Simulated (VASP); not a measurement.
# NiSn3 (Pm-3m) in VASP: relaxation of cell and atoms with PBE

Aim: the relaxation of cell and atoms of NiSn3 with PBE.

All numbers are computed with VASP 6.6.1; they aren't measurements. Logs are shortened: lines on timing, memory, paths and dates and some standing lists are left out, and cuts for length are marked.

## Step 1: The cell of the first run

It takes space group Pm-3m (No. 221, cubic). The conventional cell has a = 4.486 Å, b = 4.486 Å, c = 4.486 Å, α = 90.00°, β = 90.00°, γ = 90.00°. Within 4.2 Å of Sn (site symmetry 4/mmm) lie 8 Sn at 3.17 Å and 4 Ni at 3.17 Å. Ni (site symmetry m-3m) has 12 Sn at 3.17 Å within 4.2 Å.

## Step 2: Relaxation of cell and atoms, PBE

Input file INCAR:

```
  ALGO = Fast
  EDIFF = 1E-6
  EDIFFG = -0.01
  ENCUT = 600
  GGA = PE
  IBRION = 2
  ISIF = 3
  ISMEAR = 0
  LASPH = True
  LCHARG = False
  LREAL = False
  LWAVE = False
  NELM = 80
  NSW = 100
  PREC = Accurate
  SIGMA = 0.1
```

Input file KPOINTS:

```
k-points
0
Gamma
  10 10 10
```

Input file POSCAR:

```
NiSn3
1.0
    4.4863227902      0.0000000000      0.0000000000
    0.0000000000      4.4863227902      0.0000000000
    0.0000000000      0.0000000000      4.4863227902
Sn Ni
3 1
Direct
    0.0000000000      0.5000000000      0.5000000000
    0.5000000000      0.0000000000      0.5000000000
    0.5000000000      0.5000000000      0.0000000000
    0.0000000000      0.0000000000      0.0000000000
```

Potentials or basis: VASP PAW PBE potentials, release 64 (Sn_d, Ni).

Launch:

```bash
> cat potpaw_PBE.64/Sn_d/POTCAR potpaw_PBE.64/Ni/POTCAR > POTCAR
> mpirun -np 1 vasp_std > vasp.out
```

OUTCAR:

```text
EDIFF = 1E-6
   EDIFFG = -0.01
   ENCUT = 600
   GGA = PE
   IBRION = 2
   ISIF = 3
   ISMEAR = 0
   LASPH = True
   LREAL = False
   NELM = 80
   NSW = 100
   PREC = Accurate

 ion  position               nearest neighbor table
   1  0.000  0.500  0.500-   2 3.17   3 3.17   4 3.17   3 3.17   4 3.17   2 3.17   4 3.17   4 3.17
                             2 3.17   3 3.17   3 3.17   2 3.17
   2  0.500  0.000  0.500-   1 3.17   3 3.17   4 3.17   3 3.17   4 3.17   1 3.17   3 3.17   3 3.17
                             1 3.17   4 3.17   4 3.17   1 3.17
   3  0.500  0.500  0.000-   1 3.17   2 3.17   4 3.17   1 3.17   2 3.17   2 3.17   4 3.17   2 3.17
                             1 3.17   4 3.17   1 3.17   4 3.17
   4  0.000  0.000  0.000-   1 3.17   2 3.17   3 3.17   1 3.17   2 3.17   1 3.17   3 3.17   1 3.17
                             2 3.17   3 3.17   2 3.17   3 3.17

  LATTYP: Found a simple cubic cell.
 ALAT       =     4.4863227902

  Lattice vectors:

 A1 = (   4.4863227902,   0.0000000000,   0.0000000000)
 A2 = (   0.0000000000,   4.4863227902,   0.0000000000)
 A3 = (   0.0000000000,   0.0000000000,   4.4863227902)

Analysis of symmetry for initial positions (statically):
=====================================================================
 Subroutine PRICEL returns:
 Original cell was already a primitive cell.

 Routine SETGRP: Setting up the symmetry group for a
 simple cubic supercell.

 Subroutine GETGRP returns: Found 48 space group operations
 (whereof 48 operations were pure point group operations)
 out of a pool of 48 trial point group operations.

The static configuration has the point symmetry O_h .

Analysis of symmetry for dynamics (positions and initial velocities):
=====================================================================
 Subroutine PRICEL returns:
 Original cell was already a primitive cell.

 Routine SETGRP: Setting up the symmetry group for a
 simple cubic supercell.

 Subroutine GETGRP returns: Found 48 space group operations
 (whereof 48 operations were pure point group operations)
 out of a pool of 48 trial point group operations.

The dynamic configuration has the point symmetry O_h .

 Subroutine INISYM returns: Found 48 space group operations
 (whereof 48 operations are pure point group operations),
 and found     1 'primitive' translations

----------------------------------------------------------------------------------------

                                     Primitive cell

  volume of cell :      90.2966

  direct lattice vectors                    reciprocal lattice vectors
     4.486322790  0.000000000  0.000000000     0.222899699  0.000000000  0.000000000
     0.000000000  4.486322790  0.000000000     0.000000000  0.222899699  0.000000000
     0.000000000  0.000000000  4.486322790     0.000000000  0.000000000  0.222899699

  length of vectors
     4.486322790  4.486322790  4.486322790     0.222899699  0.222899699  0.222899699

  position of ions in fractional coordinates (direct lattice)
     0.000000000  0.500000000  0.500000000
     0.500000000  0.000000000  0.500000000
     0.500000000  0.500000000  0.000000000
     0.000000000  0.000000000  0.000000000

  ion indices of the primitive-cell ions
   primitive index   ion index
                 1           1
                 2           2
                 3           3
                 4           4

----------------------------------------------------------------------------------------

 KPOINTS: k-points

Automatic generation of k-mesh.
 Grid dimensions read from file:
 generate k-points for:   10   10   10

 Generating k-lattice:

  Cartesian coordinates                     Fractional coordinates (reciprocal lattice)
[... 62 lines left out ...]
   EDIFFG = -.1E-01   stopping-criterion for IOM
   NSW    =    100    number of steps for IOM
   IBRION =      2    ionic relax: 0-MD 1-quasi-New 2-CG
   NFREE  =      1    steps in history (QN), initial steepest desc. (CG)
   ISIF   =      3    stress and relaxation
   ISYM   =      2    0-nonsym 1-usesym 2-fastsym
   POTIM  = 0.5000    time-step for ionic-motion
   TEBEG  =    0.0;   TEEND  =   0.0 temperature during run
   PSTRESS=    0.0 pullay stress
   NELECT =      52.0000    total number of electrons
   NUPDOWN=      -1.0000    fix difference up-down
   EMIN   =  10.00;   EMAX   =-10.00  energy-range for DOS
   EFERMI =   0.00;   METHOD = LEGACY
   ISMEAR =     0;   SIGMA  =   0.10  broadening in eV -4-tet -1-fermi 0-gaus
   EFERMI_NEDOS =   21; number of points for ismear=-14 and -15
   IALGO  =     68    algorithm
   IMIX   =      4    mixing-type and parameters
     AMIX     =   0.40;   BMIX     =  1.00
     AMIX_MAG =   1.60;   BMIX_MAG =  1.00
  volume/ion in A,a.u.               =      22.57       152.34
  Fermi-wavevector in a.u.,A,eV,Ry     =   1.362026  2.573856 25.240373  1.855115
  Thomas-Fermi vector in A             =   2.488551
   LORBIT       =      0    0 simple, 1 ext, 2 COOP (PROOUT), +10 PAW based schemes
   GGA     = PE    functional components
   LHFCALC =     F    Hartree Fock is set to
   AEXX    =    0.0000 exact exchange contribution
   IVDW    =     0    specifies the selected vdW correction
   LEPSILON=     F    determine dielectric tensor
   LRPA    =     F    only Hartree local field effects (RPA)
 conjugate gradient relaxation of ions
 non-spin polarized calculation
 RMM-DIIS sequential band-by-band and
 Gauss-broadening in eV      SIGMA  =   0.10
  energy-cutoff  :      600.00
  volume of cell :       90.30
 maximum number of plane-waves:      3048
 NGX is ok and might be reduce to    36

--------------------------------------- Ionic step        1  -------------------------------------------

 number of electron      51.9999989 magnetization

 Free energy of the ion-electron system (eV)
  ---------------------------------------------------
  ext. energy  EPLUGINS =         0.00000000
  ---------------------------------------------------
  free energy    TOTEN  =       -15.94887599 eV

  energy without entropy =      -15.93467896  energy(sigma->0) =      -15.94177747

------------------------ aborting loop because EDIFF is reached ----------------------------------------

  FORCE on cell =-STRESS in cart. coord.  units (eV):
  Direction    XX          YY          ZZ          XY          YZ          ZX
  --------------------------------------------------------------------------------------
  -------------------------------------------------------------------------------------
  Total        0.1047220      0.1047220      0.1047220      0.0000000      0.0000000     -0.0000000
  in kB        1.8581342      1.8581342      1.8581342      0.0000000      0.0000000     -0.0000000
  external PRESSURE =       1.8581342 kB  Pullay stress =       0.0000000 kB

 VOLUME and BASIS-vectors are now :
 -----------------------------------------------------------------------------
  energy-cutoff  :      600.00
  volume of cell :       90.30
      direct lattice vectors                 reciprocal lattice vectors
     4.486322790  0.000000000  0.000000000     0.222899699  0.000000000  0.000000000
     0.000000000  4.486322790  0.000000000     0.000000000  0.222899699  0.000000000
     0.000000000  0.000000000  4.486322790     0.000000000  0.000000000  0.222899699

 POSITION                                       TOTAL-FORCE (eV/Angst)
 -----------------------------------------------------------------------------------
      0.00000      2.24316      2.24316         0.000000      0.000000      0.000000
      2.24316      0.00000      2.24316         0.000000      0.000000      0.000000
      2.24316      2.24316      0.00000         0.000000      0.000000      0.000000
      0.00000      0.00000      0.00000         0.000000      0.000000      0.000000
 -----------------------------------------------------------------------------------
    total drift:                                0.000000      0.000000      0.000000

  FREE ENERGIE OF THE ION-ELECTRON SYSTEM (eV)
  ---------------------------------------------------
  free  energy   TOTEN  =       -15.9488759946 eV

  energy  without entropy=      -15.9346789552  energy(sigma->0) =      -15.94177747

--------------------------------------- Ionic step        2  -------------------------------------------

 number of electron      51.9999994 magnetization

 Free energy of the ion-electron system (eV)
  ---------------------------------------------------
  ext. energy  EPLUGINS =         0.00000000
  ---------------------------------------------------
  free energy    TOTEN  =       -15.94904930 eV

  energy without entropy =      -15.93469666  energy(sigma->0) =      -15.94187298

 E-fermi :   8.4715     XC(G=0): -10.8311

 val. band max:        8.4704601395   @ k =   0.3000   0.2000   0.1000
 cond. band min:       8.4795176781   @ k =   0.4000   0.4000   0.0000
 fundamental gap:      0.0090575387
 Fermi energy:         8.4715372677

 k-point     1 :       0.0000    0.0000    0.0000
  band No.  band energies     occupation
      1     -13.2376      2.00000
      2     -13.2376      2.00000
      3     -13.2376      2.00000
      4     -13.2157      2.00000
      5     -13.0849      2.00000
      6     -13.0849      2.00000
[... 805 lines left out ...]
     30      11.4467      0.00000
     31      11.9022      0.00000

 [... further k-points ...]
[... 5 lines left out ...]
  --------------------------------------------------------------------------------------
  -------------------------------------------------------------------------------------
  Total       -0.0135786     -0.0135786     -0.0135786      0.0000000      0.0000000     -0.0000000
  in kB       -0.2400206     -0.2400206     -0.2400206      0.0000000      0.0000000     -0.0000000
  external PRESSURE =      -0.2400206 kB  Pullay stress =       0.0000000 kB

 VOLUME and BASIS-vectors are now :
 -----------------------------------------------------------------------------
  energy-cutoff  :      600.00
  volume of cell :       90.64
      direct lattice vectors                 reciprocal lattice vectors
     4.491989093  0.000000000 -0.000000000     0.222618528 -0.000000000  0.000000000
     0.000000000  4.491989093  0.000000000    -0.000000000  0.222618528 -0.000000000
    -0.000000000  0.000000000  4.491989093     0.000000000 -0.000000000  0.222618528

 POSITION                                       TOTAL-FORCE (eV/Angst)
 -----------------------------------------------------------------------------------
     -0.00000      2.24599      2.24599         0.000000     -0.000000      0.000000
      2.24599      0.00000      2.24599        -0.000000      0.000000      0.000000
      2.24599      2.24599      0.00000        -0.000000     -0.000000      0.000000
      0.00000      0.00000      0.00000        -0.000000     -0.000000      0.000000
 -----------------------------------------------------------------------------------
    total drift:                                0.000000      0.000000      0.000000

  FREE ENERGIE OF THE ION-ELECTRON SYSTEM (eV)
  ---------------------------------------------------
  free  energy   TOTEN  =       -15.9490492979 eV

  energy  without entropy=      -15.9346966649  energy(sigma->0) =      -15.94187298

 reached required accuracy - stopping structural energy minimisation
```

Wall time 3.8 min (1 thread of Intel Xeon 8481C, shared host); peak memory 0.33 GiB.

What came out:

```
Free energy                           : -15.9490 eV
Relaxed volume                        : 22.66 Å³/atom
Relaxed cell                          : a = 4.492 Å, b = 4.492 Å, c = 4.492 Å, α = 90.00°, β = 90.00°, γ = 90.00°
Space group after relaxing (to 0.1 Å) : Pm-3m (No. 221)
Energy gained by relaxing             : 0.0 meV/atom
Ionic steps                           : 2
Pressure after relaxing               : 0.0 GPa
Band gap on the k mesh                : zero (bands 26 and 27 overlap by 1.00 eV)
```

Step by step:
| step | energy change (eV) | largest force (eV/Å) | pressure (GPa) | volume (Å³) |
| --- | --- | --- | --- | --- |
| 1 | 0.0000 | 0.0000 | 0.19 | 90.30 |
| 2 | -0.0002 | 0.0000 | -0.02 | 90.64 |

Final structure:
```cif
data_structure
_symmetry_space_group_name_H-M 'P 1'
_symmetry_Int_Tables_number 1
_cell_length_a 4.4920
_cell_length_b 4.4920
_cell_length_c 4.4920
_cell_angle_alpha 90.000
_cell_angle_beta 90.000
_cell_angle_gamma 90.000
_cell_volume 90.64
loop_
_atom_site_label
_atom_site_type_symbol
_atom_site_fract_x
_atom_site_fract_y
_atom_site_fract_z
_atom_site_occupancy
Sn1 Sn 0.00000 0.50000 0.50000 1
Sn2 Sn 0.50000 0.00000 0.50000 1
Sn3 Sn 0.50000 0.50000 0.00000 1
Ni1 Ni 0.00000 0.00000 0.00000 1
```

Levels at points of the mesh, in eV from the Fermi level:
```tsv
k point	band 23	band 24	band 25	band 26	band 27	band 28	band 29	band 30
(0.00, 0.00, 0.00)	-0.99	-0.99	-0.59	-0.59	0.04	3.08	3.08	3.08
(0.50, 0.00, 0.00)	-0.98	-0.21	-0.21	-0.12	-0.12	0.03	0.79	1.71
(0.50, 0.50, 0.00)	-0.91	-0.89	0.10	0.24	1.18	1.18	1.67	1.67
(0.50, 0.50, 0.50)	-1.15	-0.84	-0.84	-0.62	-0.62	-0.62	7.17	7.18
```

Caveat: spin-orbit coupling is left out, which moves the levels of the heavy elements.
